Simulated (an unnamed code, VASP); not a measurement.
Two plane-wave programs on P

Contents of INCAR:

```
PREC = Accurate
ENCUT = 500
EDIFF = 1E-6
ISMEAR = -1
SIGMA = 0.1
LREAL = False
LASPH = True
NELM = 120
ALGO = Normal
ISIF = 2
LWAVE = False
LCHARG = False
GGA = PS
NBANDS = 12
GGA_COMPAT = False
```

The input KPOINTS:

```
Automatic mesh
0
Gamma
  14 14 11
```

Contents of POSCAR:

```
P
1.0
   -2.3586112480      2.6940725864      1.2322641778
    2.6940725864     -2.3586112480      1.2322641778
    2.2674185913      2.2674185913     -0.6178661223
P
2
Direct
    0.9752700720      0.0247299280      1.0000000000
    0.7747299280      0.2252700720      0.5000000000
```

Input for the unnamed code:

```yaml
crystal:
  lattice:
    - [-2.358611248, 2.6940725864, 1.2322641778]
    - [2.6940725864, -2.358611248, 1.2322641778]
    - [2.2674185913, 2.2674185913, -0.6178661223]
  atoms:
    - { symbol: P, position: [0.975270072, 0.024729928, 1.0] }
    - { symbol: P, position: [0.774729928, 0.225270072, 0.5] }
hamiltonian:
  xc: pbesol
  pseudopotentials:
    kind: paw
    paw:
      P: "pseudopotentials/P.paw"
basis:
  ecutwfc: 420
  fft_grid_basis: typed
kpoints:
  mp_grid: { grid: [14, 14, 11], shift: [0, 0, 0] }
magnetization:
  spin_polarized: false
scf:
  occupations: { method: fermi_dirac, width: 0.1 }
  lower_state_search: "off"
output:
  stress: true
  write_density: true
  write_potential: true
  elf: true
  volumetric_format: npy
```

Alike in both runs: task single point; functional PBEsol; k mesh 14 × 14 × 11; occupations fermi-dirac, width 0.1 eV; no spin polarisation.

|  | VASP | unnamed code |
| --- | --- | --- |
| version | VASP 6.6.1 | unnamed code |
| potentials or method | VASP PAW PBE potentials, release 64 (P) | plane waves (420 eV) with PAW, scalar-relativistic |
| plane-wave cutoff (eV) | 500 | 420 |
| valence electrons in the cell | 10 | 10 |

```csv
,VASP,unnamed code,unnamed code less VASP
pressure (GPa),9.9,9.9,-0.02
"traceless stress, the component that is largest in VASP (GPa)",1.59,1.62,+0.029
```

VASP's potentials were made for PBE, not for PBEsol, and the unnamed code warns of the same on its side.

Run times:

|  | unnamed code | VASP |
| --- | --- | --- |
| wall time | 8.2 s | not given |
| run on | 2 threads | 1 core |
| processor | Arm Neoverse V1 | virtual AMD Turin |
| launch command | not recorded | `mpirun -np 1 vasp_std > vasp.out` |

Each run was timed once on a host shared with other jobs, which can slow it. A time includes anything else that the run computed. The unnamed code was a development build.
